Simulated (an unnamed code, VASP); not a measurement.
GaN: VASP beside the unnamed code

```
CELL_PARAMETERS angstrom
0.00000 2.27424 2.27424
2.27424 0.00000 2.27424
2.27424 2.27424 0.00000
ATOMIC_POSITIONS crystal
Ga 0.00000 0.00000 0.00000
N 0.25000 0.25000 0.25000
```

Alike in both runs: task single point; functional PBE; k mesh 10 × 10 × 10; occupations gaussian, width 0.01 eV; no spin polarisation.

```csv
,VASP,unnamed code
version,VASP 6.6.1,unnamed code
potentials or method,"VASP PAW PBE potentials, release 64 (Ga_d, N)","scalar-relativistic, plane waves, PAW"
plane-wave cutoff (eV),600,420
valence electrons in the cell,18,18
```

The unnamed code gave:

```
gap on the k mesh at the Fermi level (eV) : 1.54
least direct gap on the mesh (eV)         : 1.54
pressure (GPa)                            : 0.0
```

Problem. Estimate VASP's values.

Solution. gap on the k mesh at the Fermi level (eV): 1.55; least direct gap on the mesh (eV): 1.55; pressure (GPa): 0.0.

Cost of the runs:

- unnamed code: 1.1 s of wall time on 4 threads of an Intel Xeon at 2.7 GHz, started by `dft run input.yaml --threads 4 --pin off --max-ram 8192MiB --backend cpu --events-out ev --progress --plain --runs-dir out`.

Each run was timed once on a host shared with other jobs, which can slow it. A time includes anything else that the run computed. The unnamed code was a development build. These times show the scale of the cost.
